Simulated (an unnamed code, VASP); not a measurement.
**KBr: VASP beside the unnamed code**

Contents of INCAR:

```
SYSTEM = KBr
PREC = Accurate
ENCUT = 520
EDIFF = 1E-6
ISMEAR = -1
SIGMA = 0.02
LREAL = .FALSE.
LASPH = .TRUE.
NELM = 80
ALGO = Normal
ISIF = 2
LWAVE = .FALSE.
LCHARG = .FALSE.
GGA = PE
NBANDS = 24
```

File KPOINTS:

```
regular mesh
0
G
  6 6 4
  0 0 0
```

Contents of POSCAR:

```
KBr
1.0
    4.5592982998     -0.0284956144      0.0000000000
   -2.3043270759      3.9627159583      0.0000000000
    0.0000000000      0.0000000000      8.0200647660
K Br
2 2
Direct
    0.0000000000      0.0000000000      0.0000000000
    0.0000000000      0.0000000000      0.5000000000
    0.3305815304      0.6666255003      0.2500000000
    0.6694184696      0.3333744997      0.7500000000
```

Input for the unnamed code:

```yaml
crystal:
  lattice:
    - [4.5592982998, -0.0284956144, 0.0]
    - [-2.3043270759, 3.9627159583, 0.0]
    - [0.0, 0.0, 8.020064766]
  atoms:
    - { symbol: K, position: [0.0, 0.0, 0.0] }
    - { symbol: K, position: [0.0, 0.0, 0.5] }
    - { symbol: Br, position: [0.3305815304, 0.6666255003, 0.25] }
    - { symbol: Br, position: [0.6694184696, 0.3333744997, 0.75] }
kpoints:
  mp_grid: { grid: [6, 6, 4] }
  band_path:
    path:
      - [0.0, 0.0, 0.0]
      - [0.5, 0.0, 0.0]
      - [0.3333333333, 0.3333333333, 0.0]
      - [0.0, 0.0, 0.5]
      - [0.5, 0.0, 0.5]
      - [0.3333333333, 0.3333333333, 0.5]
    npoints: 1
hamiltonian:
  xc: pbe
scf:
  occupations: { method: fermi_dirac, width: 0.02 }
  n_extra_bands: 5
output:
  forces: true
  stress: true
  eigenvalues: true
```

Change from the starting cell: shear_xy strain -1.2%.

Alike in both runs: task single point; functional PBE; k mesh 6 × 6 × 4; occupations fermi-dirac, width 0.02 eV; no spin polarisation.

```csv
,VASP,unnamed code
version,VASP 6.6.1,unnamed code
potentials or method,"VASP PAW PBE potentials, release 64 (K_sv, Br)","plane waves, PAW"
plane-wave cutoff (eV),520,420
valence electrons in the cell,32,32
```

|  | VASP | unnamed code | unnamed code less VASP |
| --- | --- | --- | --- |
| gap on the k mesh at the Fermi level (eV) | 4.34 | 4.34 | +0.002 |
| pressure (GPa) | 0.7 | 0.7 | -0.04 |
| traceless stress, the component that is largest in VASP (GPa) | 0.06 | 0.07 | 0.000 |

Time and hardware:

|  | VASP | unnamed code |
| --- | --- | --- |
| wall time | not given | 3.2 s |
| run on | 1 core | 4 threads |
| processor | AMD EPYC 9R45 (Zen 5) | not recorded |
| launch command | `mpirun -np 1 vasp_std > vasp.out` | `dft run input.yaml --threads 4 --pin off --max-ram 3686MiB --backend cpu --events-out ev --progress --plain --runs-dir out` |

Each time is that of a single run on a host shared with other jobs, which can slow it. A run may also have computed things that aren't shown. The unnamed code was a development build. These times show the scale of the cost.
